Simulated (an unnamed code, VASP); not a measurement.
**Two plane-wave programs on KOs**

INCAR

```
PREC = Accurate
ENCUT = 600
EDIFF = 1E-6
ISMEAR = 0
SIGMA = 0.1
LREAL = F
LASPH = T
NELM = 60
ALGO = Normal
ISIF = 3
LWAVE = F
LCHARG = F
GGA = PE
IBRION = 2
NSW = 90
EDIFFG = -0.04
```

File KPOINTS:

```
Automatic mesh
0
Gamma
  6 6 4
```

POSCAR

```
KOs
1.0
    4.0603306300      0.0000000000      0.0000000000
   -2.0301653100      3.5163494700      0.0000000000
    0.0000000000      0.0000000000      5.7716871900
K Os
1 1
Direct
    0.3333333300      0.6666666700      0.5000000000
    0.0000000000      0.0000000000      0.0000000000
```

Input for the unnamed code:

```yaml
crystal:
  lattice:
    - [4.06033063, 0.0, 0.0]
    - [-2.03016531, 3.51634947, 0.0]
    - [0.0, 0.0, 5.77168719]
  atoms:
    - { symbol: K, position: [0.33333333, 0.66666667, 0.5] }
    - { symbol: Os, position: [0.0, 0.0, 0.0] }
basis:
  ecutwfc: 420
kpoints:
  mp_grid: { grid: [6, 6, 4] }
hamiltonian:
  xc: pbe
scf:
  occupations: { method: gaussian, width: 0.1 }
  lower_state_search: "off"
output:
  forces: true
  stress: true
  eigenvalues: true
relax:
  adjacent_minimum: "off"
  f_tol: 0.04
  max_steps: 70
  cell: { stress_tol: 0.4 }
```

Alike in both runs: task relaxation of cell and atoms; functional PBE; k mesh 6 × 6 × 4; occupations gaussian, width 0.1 eV; no spin polarisation.

```csv
,VASP,unnamed code
version,VASP 6.6.1,unnamed code
potentials or method,"VASP PAW PBE potentials, release 64 (K_sv, Os), cutoff 600 eV","scalar-relativistic, plane waves, PAW"
valence electrons in the cell,17,25
```

The unnamed code gave:

- gap on the k mesh at the Fermi level, each at its own relaxed structure (eV): none
- relaxed volume (Å³/atom): 19.30
- relaxed length of the cell vector where the two differ most in proportion (Å): 5.811

Task: Estimate VASP's values.

Result: gap on the k mesh at the Fermi level, each at its own relaxed structure (eV): none; relaxed volume (Å³/atom): 19.39; relaxed length of the cell vector where the two differ most in proportion (Å): 5.822.

A gap of «none» marks a metal or a gap that the smearing closes. VASP's potentials hold 17 valence electrons a cell and the unnamed code's 25, so a difference there can come from the potentials and not from the codes.

Spin-orbit coupling is off throughout. Noted on VASP's run: the volume moved by over 15 %.

Run times:

- unnamed code: 14 s of wall time on 1 thread of an Intel Xeon 6975P-C (Granite Rapids), started by `dft run input.yaml --threads 1 --pin off --max-ram 2048MiB --backend cpu --events-out ev --progress --plain --runs-dir out`.

Each time is that of a single run on a shared host, so it is rough. The unnamed code's time covers its whole relaxation, of 11 steps. The unnamed code was a development build.
